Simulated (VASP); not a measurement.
# BP in VASP: notebook

The runs below take BP through single point, relaxation of the atoms, with PBEsol.

Everything below comes from runs of VASP 6.6.1. Logs are shortened: lines on timing, memory, paths and dates and some standing lists are left out, and cuts for length are marked.

### Step 1. The cell of the first run

It takes space group F-43m (No. 216, cubic). Conventional cell: a = 4.520 Å, b = 4.520 Å, c = 4.520 Å, α = 90.00°, β = 90.00°, γ = 90.00°. B (site symmetry -43m) has 4 P at 1.96 Å within 2.6 Å. P (site symmetry -43m) has 4 B at 1.96 Å within 2.6 Å.

### Step 2. Single point, PBEsol (engineering shear strain xz +0.0000, normal strain along z +0.0000)

File INCAR:

```
ALGO     = Normal         # electronic algorithm
EDIFF    = 1E-6           # SCF threshold, eV
ENCUT    = 500            # plane-wave cutoff, eV
GGA      = PS             # functional
GGA_COMPAT= False        
ISIF     = 2              # what is computed and relaxed
ISMEAR   = 0              # smearing method
LASPH    = True           # aspherical terms in the spheres
LCHARG   = False          # write CHGCAR
LREAL    = False          # projectors in reciprocal space
LWAVE    = False          # write WAVECAR
NBANDS   = 11             # bands
NELM     = 120            # most SCF steps
PREC     = Accurate       # precision mode
SIGMA    = 0.05           # smearing width, eV
```

File KPOINTS:

```
k-points
0
Gamma
  10 10 10
```

File POSCAR:

```
BP
1.0
    0.0000000000      2.2599777129      2.2599777129
    2.2599777129      0.0000000000      2.2599777129
    2.2599777129      2.2599777129      0.0000000000
B P
1 1
Direct
    0.0000000000      0.0000000000      0.0000000000
    0.7500000000      0.7500000000      0.7500000000
```

Potentials or basis: VASP PAW PBE potentials, release 64 (B, P).

Launch:

```
> cat potpaw_PBE.64/B/POTCAR potpaw_PBE.64/P/POTCAR > POTCAR
> mpirun -np 1 vasp_std > vasp.out
```

OUTCAR:

```text
EDIFF = 1E-6
   ENCUT = 500
   GGA = PS
   ISIF = 2
   ISMEAR = 0
   LASPH = True
   LREAL = False
   NELM = 120
   PREC = Accurate

 ion  position               nearest neighbor table
   1  0.000  0.000  0.000-   2 1.96   2 1.96   2 1.96   2 1.96
   2  0.750  0.750  0.750-   1 1.96   1 1.96   1 1.96   1 1.96

  LATTYP: Found a face centered cubic cell.
 ALAT       =     4.5199554258

  Lattice vectors:

 A1 = (   0.0000000000,   2.2599777129,   2.2599777129)
 A2 = (   2.2599777129,   0.0000000000,   2.2599777129)
 A3 = (   2.2599777129,   2.2599777129,   0.0000000000)

Analysis of symmetry for initial positions (statically):
=====================================================================
 Subroutine PRICEL returns:
 Original cell was already a primitive cell.

 Routine SETGRP: Setting up the symmetry group for a
 face centered cubic supercell.

 Subroutine GETGRP returns: Found 24 space group operations
 (whereof 24 operations were pure point group operations)
 out of a pool of 48 trial point group operations.

The static configuration has the point symmetry T_d .

Analysis of symmetry for dynamics (positions and initial velocities):
=====================================================================
 Subroutine PRICEL returns:
 Original cell was already a primitive cell.

 Routine SETGRP: Setting up the symmetry group for a
 face centered cubic supercell.

 Subroutine GETGRP returns: Found 24 space group operations
 (whereof 24 operations were pure point group operations)
 out of a pool of 48 trial point group operations.

The dynamic configuration has the point symmetry T_d .

 Subroutine INISYM returns: Found 24 space group operations
 (whereof 24 operations are pure point group operations),
 and found     1 'primitive' translations

----------------------------------------------------------------------------------------

                                     Primitive cell

  volume of cell :      23.0857

  direct lattice vectors                    reciprocal lattice vectors
     0.000000000  2.259977713  2.259977713    -0.221241120  0.221241120  0.221241120
     2.259977713  0.000000000  2.259977713     0.221241120 -0.221241120  0.221241120
     2.259977713  2.259977713  0.000000000     0.221241120  0.221241120 -0.221241120

  length of vectors
     3.196091132  3.196091132  3.196091132     0.383200860  0.383200860  0.383200860

  position of ions in fractional coordinates (direct lattice)
     0.000000000  0.000000000  0.000000000
     0.750000000  0.750000000  0.750000000

  ion indices of the primitive-cell ions
   primitive index   ion index
                 1           1
                 2           2

----------------------------------------------------------------------------------------

 KPOINTS: k-points

Automatic generation of k-mesh.
 Grid dimensions read from file:
 generate k-points for:   10   10   10

 Generating k-lattice:

  Cartesian coordinates                     Fractional coordinates (reciprocal lattice)
    -0.022124112  0.022124112  0.022124112     0.100000000  0.000000000  0.000000000
     0.022124112 -0.022124112  0.022124112     0.000000000  0.100000000  0.000000000
     0.022124112  0.022124112 -0.022124112     0.000000000  0.000000000  0.100000000

  Length of vectors
     0.038320086  0.038320086  0.038320086

  Shift w.r.t. Gamma in fractional coordinates (k-lattice)
     0.000000000  0.000000000  0.000000000

 Subroutine IBZKPT returns following result:
 ===========================================

 Found     47 irreducible k-points:

 Following reciprocal coordinates:
            Coordinates               Weight
  0.000000  0.000000  0.000000      1.000000
  0.100000  0.000000  0.000000      8.000000
  0.200000  0.000000  0.000000      8.000000
  0.300000  0.000000  0.000000      8.000000
  0.400000  0.000000  0.000000      8.000000
  0.500000  0.000000  0.000000      4.000000
[... 16 lines left out ...]
  0.300000  0.300000  0.000000      6.000000
  0.400000  0.300000  0.000000     24.000000
 [... further k-points ...]
   k-points           NKPTS =     47   k-points in BZ     NKDIM =     47   number of bands    NBANDS=     11
   number of dos      NEDOS =    301   number of ions     NIONS =      2
   total plane-waves  NPLWV =  13824
   dimension x,y,z NGX =    24 NGY =   24 NGZ =   24
   dimension x,y,z NGXF=    48 NGYF=   48 NGZF=   48
   ions per type =               1   1
   NGX,Y,Z   is equivalent  to a cutoff of  12.48, 12.48, 12.48 a.u.
   NGXF,Y,Z  is equivalent  to a cutoff of  24.97, 24.97, 24.97 a.u.
 SYSTEM =  unknown system
   PREC   = accura    normal or accurate (medium, high low for compatibility)
   ISTART =      0    job   : 0-new  1-cont  2-samecut
   ICHARG =      2    charge: 1-file 2-atom 10-const
   ISPIN  =      1    spin polarized calculation?
   LNONCOLLINEAR =      F non collinear calculations
   LSORBIT =      F    spin-orbit coupling
   LASPH  =      T    aspherical Exc in radial PAW
   ENCUT  =  500.0 eV  36.75 Ry    6.06 a.u.   5.83  5.83  5.83*2*pi/ulx,y,z
   NELM   =    120;   NELMIN=  2; NELMDL= -5     # of ELM steps
   EDIFF  = 0.1E-05   stopping-criterion for ELM
   LREAL  =      F    real-space projection
   EDIFFG = 0.1E-04   stopping-criterion for IOM
   NSW    =      0    number of steps for IOM
   IBRION =     -1    ionic relax: 0-MD 1-quasi-New 2-CG
   NFREE  =      0    steps in history (QN), initial steepest desc. (CG)
   ISIF   =      2    stress and relaxation
   ISYM   =      2    0-nonsym 1-usesym 2-fastsym
   POTIM  = 0.5000    time-step for ionic-motion
   TEBEG  =    0.0;   TEEND  =   0.0 temperature during run
   PSTRESS=    0.0 pullay stress
   NELECT =       8.0000    total number of electrons
   NUPDOWN=      -1.0000    fix difference up-down
   EMIN   =  10.00;   EMAX   =-10.00  energy-range for DOS
   EFERMI =   0.00;   METHOD = LEGACY
   ISMEAR =     0;   SIGMA  =   0.05  broadening in eV -4-tet -1-fermi 0-gaus
   EFERMI_NEDOS =   21; number of points for ismear=-14 and -15
   IALGO  =     38    algorithm
   IMIX   =      4    mixing-type and parameters
     AMIX     =   0.40;   BMIX     =  1.00
     AMIX_MAG =   1.60;   BMIX_MAG =  1.00
  volume/ion in A,a.u.               =      11.54        77.89
  Fermi-wavevector in a.u.,A,eV,Ry     =   1.149893  2.172982 17.990349  1.322253
  Thomas-Fermi vector in A             =   2.286560
   LORBIT       =      0    0 simple, 1 ext, 2 COOP (PROOUT), +10 PAW based schemes
   GGA     = PS    functional components
   LHFCALC =     F    Hartree Fock is set to
   AEXX    =    0.0000 exact exchange contribution
   IVDW    =     0    specifies the selected vdW correction
   LEPSILON=     F    determine dielectric tensor
   LRPA    =     F    only Hartree local field effects (RPA)
 non-spin polarized calculation
 Gauss-broadening in eV      SIGMA  =   0.05
  energy-cutoff  :      500.00
  volume of cell :       23.09
 maximum number of plane-waves:       600
   NGX = 11   NGY = 11   NGZ = 11

 number of electron       8.0000001 magnetization

 Free energy of the ion-electron system (eV)
  ---------------------------------------------------
  ext. energy  EPLUGINS =         0.00000000
  ---------------------------------------------------
  free energy    TOTEN  =       -13.67328558 eV

  energy without entropy =      -13.67328558  energy(sigma->0) =      -13.67328558

 E-fermi :   7.8633     XC(G=0): -11.0962

 val. band max:        7.5476491298   @ k =   0.0000   0.0000   0.0000
 cond. band min:       8.6628603518   @ k =   0.4000   0.4000   0.0000
 fundamental gap:      1.1152112219
 Fermi energy:         7.8632885246

 k-point     1 :       0.0000    0.0000    0.0000
  band No.  band energies     occupation
      1      -8.0578      2.00000
      2       7.5476      2.00000
      3       7.5476      2.00000
      4       7.5476      2.00000
      5      10.9221      0.00000
      6      10.9221      0.00000
      7      10.9221      0.00000
      8      15.0717      0.00000
      9      18.8723      0.00000
     10      19.7044      0.00000
     11      19.7044      0.00000

 k-point     2 :       0.1000    0.0000    0.0000
  band No.  band energies     occupation
      1      -7.8753      2.00000
      2       6.2246      2.00000
      3       7.2459      2.00000
      4       7.2459      2.00000
      5      11.3385      0.00000
      6      11.3385      0.00000
      7      11.3698      0.00000
      8      15.5775      0.00000
      9      18.9771      0.00000
     10      18.9771      0.00000
     11      19.4567      0.00000

 k-point     3 :       0.2000    0.0000    0.0000
  band No.  band energies     occupation
      1      -7.3343      2.00000
      2       3.8513      2.00000
      3       6.6777      2.00000
      4       6.6777      2.00000
      5      11.5831      0.00000
      6      12.0638      0.00000
      7      12.0638      0.00000
      8      16.6865      0.00000
      9      18.3510      0.00000
     10      18.3510      0.00000
     11      20.3432      0.00000

 k-point     4 :       0.3000    0.0000    0.0000
  band No.  band energies     occupation
      1      -6.4636      2.00000
      2       1.4596      2.00000
      3       6.1834      2.00000
      4       6.1834      2.00000
      5      11.5015      0.00000
      6      12.3772      0.00000
      7      12.3772      0.00000
      8      17.4827      0.00000
      9      18.9442      0.00000
     10      18.9442      0.00000
     11      20.6587      0.00000

 k-point     5 :       0.4000    0.0000    0.0000
  band No.  band energies     occupation
      1      -5.3730      2.00000
      2      -0.5957      2.00000
      3       5.8712      2.00000
      4       5.8712      2.00000
      5      11.3940      0.00000
      6      12.2878      0.00000
      7      12.2878      0.00000
      8      17.5770      0.00000
      9      20.6727      0.00000
     10      20.6727      0.00000
     11      21.5894      0.00000
[... 211 lines left out ...]
 k-point    21 :      -0.3000    0.2000    0.0000
  band No.  band energies     occupation
      1      -5.1493      2.00000
      2       0.4796      2.00000
      3       2.8026      2.00000
      4       5.5968      2.00000
      5      11.3724      0.00000
      6      13.6720      0.00000
      7      14.4654      0.00000
      8      16.8975      0.00000
      9      17.8823      0.00000
     10      20.2023      0.00000
     11      24.4959      0.00000

 k-point    22 :      -0.2000    0.2000    0.0000
  band No.  band energies     occupation
      1      -6.1682      2.00000
      2       2.2517      2.00000
      3       3.2826      2.00000
      4       6.2868      2.00000
      5      11.9890      0.00000
      6      12.8547      0.00000
      7      13.9313      0.00000
      8      15.8794      0.00000
      9      16.9783      0.00000
     10      21.1344      0.00000
     11      23.4073      0.00000

 k-point    23 :       0.3000    0.3000    0.0000
  band No.  band energies     occupation
      1      -5.9141      2.00000
      2       2.7042      2.00000
      3       4.2644      2.00000
      4       4.2644      2.00000
      5       8.9657      0.00000
      6      11.3179      0.00000
      7      16.4612      0.00000
      8      16.4612      0.00000
      9      20.7155      0.00000
     10      21.9871      0.00000
     11      24.0412      0.00000

 k-point    24 :       0.4000    0.3000    0.0000
  band No.  band energies     occupation
      1      -5.0754      2.00000
      2       1.3569      2.00000
      3       3.4134      2.00000
      4       3.9662      2.00000
      5       9.2502      0.00000
      6      11.0408      0.00000
      7      17.0796      0.00000
      8      17.0840      0.00000
      9      21.6198      0.00000
     10      22.8778      0.00000
     11      24.6376      0.00000

 [... further k-points ...]

------------------------ aborting loop because EDIFF is reached ----------------------------------------

  FORCE on cell =-STRESS in cart. coord.  units (eV):
  Direction    XX          YY          ZZ          XY          YZ          ZX
  --------------------------------------------------------------------------------------
  -------------------------------------------------------------------------------------
  Total        0.0190398      0.0190398      0.0190398     -0.0000000     -0.0000000      0.0000000
  in kB        1.3213873      1.3213873      1.3213873     -0.0000000     -0.0000000      0.0000000
  external PRESSURE =       1.3213873 kB  Pullay stress =       0.0000000 kB

 VOLUME and BASIS-vectors are now :
 -----------------------------------------------------------------------------
  energy-cutoff  :      500.00
  volume of cell :       23.09
      direct lattice vectors                 reciprocal lattice vectors
     0.000000000  2.259977713  2.259977713    -0.221241120  0.221241120  0.221241120
     2.259977713  0.000000000  2.259977713     0.221241120 -0.221241120  0.221241120
     2.259977713  2.259977713  0.000000000     0.221241120  0.221241120 -0.221241120

 POSITION                                       TOTAL-FORCE (eV/Angst)
 -----------------------------------------------------------------------------------
      0.00000      0.00000      0.00000         0.000000      0.000000      0.000000
      3.38997      3.38997      3.38997        -0.000000     -0.000000     -0.000000
 -----------------------------------------------------------------------------------
    total drift:                               -0.000000     -0.000000     -0.000000

  FREE ENERGIE OF THE ION-ELECTRON SYSTEM (eV)
  ---------------------------------------------------
  free  energy   TOTEN  =       -13.6732855819 eV

  energy  without entropy=      -13.6732855819  energy(sigma->0) =      -13.67328558
```

Run time: 12 s. Hardware: 1 thread of Intel Xeon 8259CL, shared host; peak memory 0.14 GiB.

Results:

- Free energy: -13.6733 eV
- Pressure: 0.1 GPa
- Band gap on the k mesh: 1.12 eV (least direct gap 3.37 eV)

Caveat: the cell differs from its parent crystal (engineering shear strain xz +0.0000, normal strain along z +0.0000); the PAW data sets were made with another functional, which shifts forces and pressure a little.

### Step 3. Single point, PBEsol (engineering shear strain xz +0.0000, normal strain along z -0.0367)

File INCAR:

```
SYSTEM = BP
PREC     = Accurate       ! precision mode
ENCUT    = 500            ! plane-wave cutoff, eV
EDIFF    = 1E-6           ! SCF threshold, eV
ISMEAR   = 0              ! smearing method
SIGMA    = 0.05           ! smearing width, eV
LREAL    = .False.        ! projectors in reciprocal space
LASPH    = .True.         ! aspherical terms in the spheres
NELM     = 120            ! most SCF steps
ALGO     = Normal         ! electronic algorithm
ISIF     = 2              ! what is computed and relaxed
LWAVE    = .False.        ! write WAVECAR
LCHARG   = .False.        ! write CHGCAR
GGA      = PS             ! functional
NBANDS   = 11             ! bands
GGA_COMPAT= .False.
```

File KPOINTS:

```
Automatic mesh
0
Gamma
  10 10 10
  0 0 0
```

File POSCAR:

```
BP
1.0
    0.0000000000      2.1770365308      2.2599777129
    2.2599777129      0.0000000000      2.2599777129
    2.2599777129      2.1770365308      0.0000000000
B P
1 1
Direct
    0.0000000000      0.0000000000      0.0000000000
    0.7500000000      0.7500000000      0.7500000000
```

Potentials or basis: VASP PAW PBE potentials, release 64 (B, P).

Launch:

```
> cat potpaw_PBE.64/B/POTCAR potpaw_PBE.64/P/POTCAR > POTCAR
> mpirun -np 1 vasp_std > vasp.out
```

Run time: 23 s. Hardware: 1 thread of Intel Xeon 8259CL, shared host; peak memory 0.15 GiB.

The run converged. Its results:

| Quantity | Value |
| --- | --- |
| Free energy | -13.6378 eV |
| Pressure | 6.9 GPa |
| Band gap on the k mesh | 0.50 eV (least direct gap 3.06 eV) |

Stress tensor (GPa, compression positive):
```
 3.68  0.00  0.00
 0.00 13.33  0.00
 0.00  0.00  3.68
```

Levels at points of the mesh, in eV from the valence-band top:
```csv
k point,band 2,band 3,band 4,band 5,band 6,band 7
"(0.00, 0.00, 0.00)",-0.36,-0.36,0.00,3.06,3.27,3.27
"(0.50, 0.00, 0.00)",-9.70,-2.31,-1.82,3.60,4.24,4.85
"(0.50, 0.50, 0.00)",-9.21,-4.46,-4.38,1.04,1.42,11.86
"(0.50, 0.00, 0.50)",-8.85,-4.83,-4.83,0.61,0.87,12.29
```

Caveat: the cell differs from its parent crystal (engineering shear strain xz +0.0000, normal strain along z -0.0367); the stress differs along the axes, from 4 to 13 GPa; semilocal functionals underestimate gaps, and a narrow one can read as zero; the PAW data sets were made with another functional, which shifts forces and pressure a little.

(Part 1 of 3 ends here.)
